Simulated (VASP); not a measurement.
# AlFe (Pm-3m) in VASP: notebook, part 3 of 3

VASP 6.6.1. Earlier steps stand in the parts before.

### 6 Relaxation of cell and atoms, PBEsol, collinear spin, ferromagnetic start

This run uses another cell than the first one, of 12.32 Å³/atom.

Contents of INCAR:

```
PREC = Accurate
ENCUT = 600
EDIFF = 1E-6
ISMEAR = -1
SIGMA = 0.05
LREAL = F
LASPH = T
NELM = 150
ALGO = Fast
ISIF = 3
LWAVE = F
LCHARG = F
ISPIN = 2
MAGMOM = 3 0
LORBIT = 11
LMAXMIX = 4
GGA = PS
IBRION = 2
NSW = 60
EDIFFG = -0.01
```

Contents of KPOINTS:

```
Automatic mesh
0
Gamma
  9 9 9
```

Contents of POSCAR:

```
AlFe
1.0
    2.9100000000      0.0000000000      0.0000000000
    0.0000000000      2.9100000000      0.0000000000
    0.0000000000      0.0000000000      2.9100000000
Fe Al
1 1
Direct
    0.5000000000      0.5000000000      0.5000000000
    0.0000000000      0.0000000000      0.0000000000
```

Potentials or basis: VASP PAW PBE potentials, release 64 (Fe, Al).

Run with:

```console
> cat potpaw_PBE.64/Fe/POTCAR potpaw_PBE.64/Al/POTCAR > POTCAR
> mpirun -np 1 vasp_std > vasp.out
```

OUTCAR:

```text
PREC = Accurate
   ENCUT = 600
   EDIFF = 1E-6
   ISMEAR = -1
   LREAL = F
   LASPH = T
   NELM = 150
   ISIF = 3
   ISPIN = 2
   LORBIT = 11
   GGA = PS
   IBRION = 2
   NSW = 60
   EDIFFG = -0.01

 ion  position               nearest neighbor table
   1  0.500  0.500  0.500-   2 2.52   2 2.52   2 2.52   2 2.52   2 2.52   2 2.52   2 2.52   2 2.52

   2  0.000  0.000  0.000-   1 2.52   1 2.52   1 2.52   1 2.52   1 2.52   1 2.52   1 2.52   1 2.52

  LATTYP: Found a simple cubic cell.
 ALAT       =     2.9100000000

  Lattice vectors:

 A1 = (   2.9100000000,   0.0000000000,   0.0000000000)
 A2 = (   0.0000000000,   2.9100000000,   0.0000000000)
 A3 = (   0.0000000000,   0.0000000000,   2.9100000000)

Analysis of symmetry for initial positions (statically):
=====================================================================
 Subroutine PRICEL returns:
 Original cell was already a primitive cell.

 Routine SETGRP: Setting up the symmetry group for a
 simple cubic supercell.

 Subroutine GETGRP returns: Found 48 space group operations
 (whereof 48 operations were pure point group operations)
 out of a pool of 48 trial point group operations.

The static configuration has the point symmetry O_h .

Analysis of symmetry for dynamics (positions and initial velocities):
=====================================================================
 Subroutine PRICEL returns:
 Original cell was already a primitive cell.

 Routine SETGRP: Setting up the symmetry group for a
 simple cubic supercell.

 Subroutine GETGRP returns: Found 48 space group operations
 (whereof 48 operations were pure point group operations)
 out of a pool of 48 trial point group operations.

The dynamic configuration has the point symmetry O_h .

Analysis of structural, dynamic, and magnetic symmetry:
=====================================================================
 Subroutine PRICEL returns:
 Original cell was already a primitive cell.

 Routine SETGRP: Setting up the symmetry group for a
 simple cubic supercell.

 Subroutine GETGRP returns: Found 48 space group operations
 (whereof 48 operations were pure point group operations)
 out of a pool of 48 trial point group operations.

The overall configuration has the point symmetry O_h .

 Subroutine INISYM returns: Found 48 space group operations
 (whereof 48 operations are pure point group operations),
 and found     1 'primitive' translations

----------------------------------------------------------------------------------------

                                     Primitive cell

  volume of cell :      24.6422

  direct lattice vectors                    reciprocal lattice vectors
     2.910000000  0.000000000  0.000000000     0.343642612  0.000000000  0.000000000
     0.000000000  2.910000000  0.000000000     0.000000000  0.343642612  0.000000000
     0.000000000  0.000000000  2.910000000     0.000000000  0.000000000  0.343642612

  length of vectors
     2.910000000  2.910000000  2.910000000     0.343642612  0.343642612  0.343642612

  position of ions in fractional coordinates (direct lattice)
     0.500000000  0.500000000  0.500000000
[... 73 lines left out ...]
   LNONCOLLINEAR =      F non collinear calculations
   LSORBIT =      F    spin-orbit coupling
   LASPH  =      T    aspherical Exc in radial PAW
   ENCUT  =  600.0 eV  44.10 Ry    6.64 a.u.   5.81  5.81  5.81*2*pi/ulx,y,z
   NELM   =    150;   NELMIN=  2; NELMDL= -5     # of ELM steps
   EDIFF  = 0.1E-05   stopping-criterion for ELM
   LREAL  =      F    real-space projection
   EDIFFG = -.1E-01   stopping-criterion for IOM
   NSW    =     60    number of steps for IOM
   IBRION =      2    ionic relax: 0-MD 1-quasi-New 2-CG
   NFREE  =      1    steps in history (QN), initial steepest desc. (CG)
   ISIF   =      3    stress and relaxation
   ISYM   =      2    0-nonsym 1-usesym 2-fastsym
   POTIM  = 0.5000    time-step for ionic-motion
   TEBEG  =    0.0;   TEEND  =   0.0 temperature during run
   PSTRESS=    0.0 pullay stress
   NELECT =      11.0000    total number of electrons
   NUPDOWN=      -1.0000    fix difference up-down
   EMIN   =  10.00;   EMAX   =-10.00  energy-range for DOS
   EFERMI =   0.00;   METHOD = LEGACY
   ISMEAR =    -1;   SIGMA  =   0.05  broadening in eV -4-tet -1-fermi 0-gaus
   EFERMI_NEDOS =   21; number of points for ismear=-14 and -15
   IALGO  =     68    algorithm
   IMIX   =      4    mixing-type and parameters
     AMIX     =   0.40;   BMIX     =  1.00
     AMIX_MAG =   1.60;   BMIX_MAG =  1.00
  volume/ion in A,a.u.               =      12.32        83.15
  Fermi-wavevector in a.u.,A,eV,Ry     =   1.251160  2.364349 21.298567  1.565401
  Thomas-Fermi vector in A             =   2.385120
   LORBIT       =     11    0 simple, 1 ext, 2 COOP (PROOUT), +10 PAW based schemes
   GGA     = PS    functional components
   LHFCALC =     F    Hartree Fock is set to
   AEXX    =    0.0000 exact exchange contribution
   IVDW    =     0    specifies the selected vdW correction
   LEPSILON=     F    determine dielectric tensor
   LRPA    =     F    only Hartree local field effects (RPA)
 conjugate gradient relaxation of ions
 spin polarized calculation
 RMM-DIIS sequential band-by-band and
  energy-cutoff  :      600.00
  volume of cell :       24.64
 maximum number of plane-waves:       843
 NGX is ok and might be reduce to    24

--------------------------------------- Ionic step        1  -------------------------------------------

 number of electron      10.9999994 magnetization       0.6552176

 Free energy of the ion-electron system (eV)
  ---------------------------------------------------
  ext. energy  EPLUGINS =         0.00000000
  ---------------------------------------------------
  free energy    TOTEN  =       -13.68416662 eV

  energy without entropy =      -13.66513866  energy(sigma->0) =      -13.67465264

------------------------ aborting loop because EDIFF is reached ----------------------------------------

  FORCE on cell =-STRESS in cart. coord.  units (eV):
  Direction    XX          YY          ZZ          XY          YZ          ZX
  --------------------------------------------------------------------------------------
  -------------------------------------------------------------------------------------
  Total       -1.7121645     -1.7121645     -1.7121645     -0.0000000      0.0000000      0.0000000
  in kB     -111.3210012   -111.3210012   -111.3210012     -0.0000000      0.0000000      0.0000000
  external PRESSURE =    -111.3210012 kB  Pullay stress =       0.0000000 kB
[... 59 lines left out ...]
--------------------------------------- Ionic step        3  -------------------------------------------

 number of electron      11.0000003 magnetization       0.5985483

 Free energy of the ion-electron system (eV)
  ---------------------------------------------------
  ext. energy  EPLUGINS =         0.00000000
  ---------------------------------------------------
  free energy    TOTEN  =       -13.74360790 eV

  energy without entropy =      -13.72618069  energy(sigma->0) =      -13.73489429

 E-fermi :   8.1718     XC(G=0): -12.4037

 val. band max:        8.1642223521   @ k =   0.4444   0.2222   0.1111
 cond. band min:       8.2201235689   @ k =   0.4444   0.4444   0.2222
 fundamental gap:      0.0559012167
 Fermi energy:         8.1717858378

 spin component 1

 k-point     1 :       0.0000    0.0000    0.0000
  band No.  band energies     occupation
      1      -2.3659      1.00000
      2       5.6070      1.00000
      3       5.6070      1.00000
      4       7.9074      0.99497
      5       7.9074      0.99497
      6       7.9074      0.99497
      7      14.7478      0.00000
      8      14.7478      0.00000
      9      14.7478      0.00000
     10      17.7054      0.00000
     11      17.7054      0.00000
[... 310 lines left out ...]
  band No.  band energies     occupation
      1       2.6750      1.00000
      2       4.4130      1.00000
      3       5.8969      1.00000
      4       6.6117      1.00000
      5       7.3689      1.00000
      6       7.5084      1.00000
      7       9.2041      0.00000
      8      12.7472      0.00000
      9      14.0980      0.00000
     10      18.4644      0.00000
     11      20.6439      0.00000

 [... further k-points ...]

 spin component 2

 k-point     1 :       0.0000    0.0000    0.0000
  band No.  band energies     occupation
      1      -2.3538      1.00000
      2       5.9096      1.00000
      3       5.9096      1.00000
      4       8.6291      0.00011
      5       8.6291      0.00011
      6       8.6291      0.00011
      7      14.7810      0.00000
      8      14.7810      0.00000
      9      14.7810      0.00000
     10      17.7786      0.00000
     11      17.7786      0.00000
[... 351 lines left out ...]
  FREE ENERGIE OF THE ION-ELECTRON SYSTEM (eV)
  ---------------------------------------------------
  free  energy   TOTEN  =       -13.7436079019 eV

  energy  without entropy=      -13.7261806869  energy(sigma->0) =      -13.73489429

 reached required accuracy - stopping structural energy minimisation

 total charge

# of ion       s       p       d       tot
------------------------------------------
    1        0.447   0.527   6.520   7.494
    2        0.403   0.449   0.000   0.852
--------------------------------------------------
tot          0.850   0.976   6.520   8.346

 magnetization (x)

# of ion       s       p       d       tot
------------------------------------------
    1       -0.002   0.003   0.634   0.635
    2       -0.006  -0.013   0.000  -0.020
--------------------------------------------------
tot         -0.008  -0.011   0.634   0.615
```

CONTCAR:

```text
AlFe
   1.00000000000000
     2.8456308247941191   -0.0000000000000000    0.0000000000000000
    -0.0000000000000000    2.8456308247941191   -0.0000000000000000
     0.0000000000000000    0.0000000000000000    2.8456308247941191
  Fe              Al
     1     1
Direct
     0.5000000000000000    0.5000000000000000    0.5000000000000000
     0.0000000000000000    0.0000000000000000    0.0000000000000000

  0.00000000E+00  0.00000000E+00  0.00000000E+00
  0.00000000E+00  0.00000000E+00  0.00000000E+00
```

It took 20 s on 1 thread of Intel Xeon 6975P-C (Granite Rapids), shared host; peak memory 0.16 GiB.

What came out:

| Item | Value |
| --- | --- |
| Free energy | -13.7436 eV |
| Relaxed volume | 11.52 Å³/atom |
| Relaxed cell | a = 2.846 Å, b = 2.846 Å, c = 2.846 Å, α = 90.00°, β = 90.00°, γ = 90.00° |
| Space group after relaxing (to 0.1 Å) | Pm-3m (No. 221) |
| Energy gained by relaxing | 29.7 meV/atom |
| Ionic steps | 3 |
| Pressure after relaxing | -0.1 GPa |
| Net moment | 0.60 μB per cell |
| Site moments | Fe +0.64; Al -0.02 μB |
| Valence electrons inside the program's atomic spheres | Fe 7.49; Al 0.85 |

Step by step:
```
step  energy change (eV)  largest force (eV/Å)  pressure (GPa)  volume (Å³)
   1              0.0000                0.0000          -11.13        24.64
   2             -0.0104                0.0000           12.52        21.71
   3             -0.0594                0.0000           -0.09        23.04
```

Final structure:
```xyz
2
Lattice="2.8456 0.0000 0.0000 0.0000 2.8456 0.0000 0.0000 0.0000 2.8456" Properties=species:S:1:pos:R:3 pbc="T T T"
Fe    1.4228    1.4228    1.4228
Al    0.0000    0.0000    0.0000
```

Caveat: the PAW data sets were made with another functional, which shifts forces and pressure a little.

### 7 Overview

| task | cell | cutoff (eV) | gap on the mesh (eV) | pressure (GPa) | moment (μB) |
| --- | --- | --- | --- | --- | --- |
| single point | a = 2.799 Å, 2 atoms | 520 | none | 10.0 | 0.54 |
| single point | a = 2.834 Å, 2 atoms | 520 | none | 2.2 | 0.59 |
| single point | a = 2.821 Å, 2 atoms | 520 | none | 5.2 | 0.57 |
| single point | a = 2.844 Å, 2 atoms | 520 | none | 0.2 | 0.60 |
| relaxation of cell and atoms | relaxed from a = 2.910 Å, 2 atoms | 600 | none | -0.1 | 0.60 |

Alike in all rows: level PBEsol; potentials or basis VASP PAW PBE potentials, release 64 (Fe, Al); spin collinear, ferromagnetic start; k mesh 9 × 9 × 9; smearing fermi-dirac 0.05 eV.

Caveats: the PAW data sets were made with another functional, which shifts forces and pressure a little; the cell stands under pressure (at least some runs).

Absolute energies hang on the potentials; compare differences alone.

The gap in the log of VASP goes by the Fermi energy; the results here count the filled bands.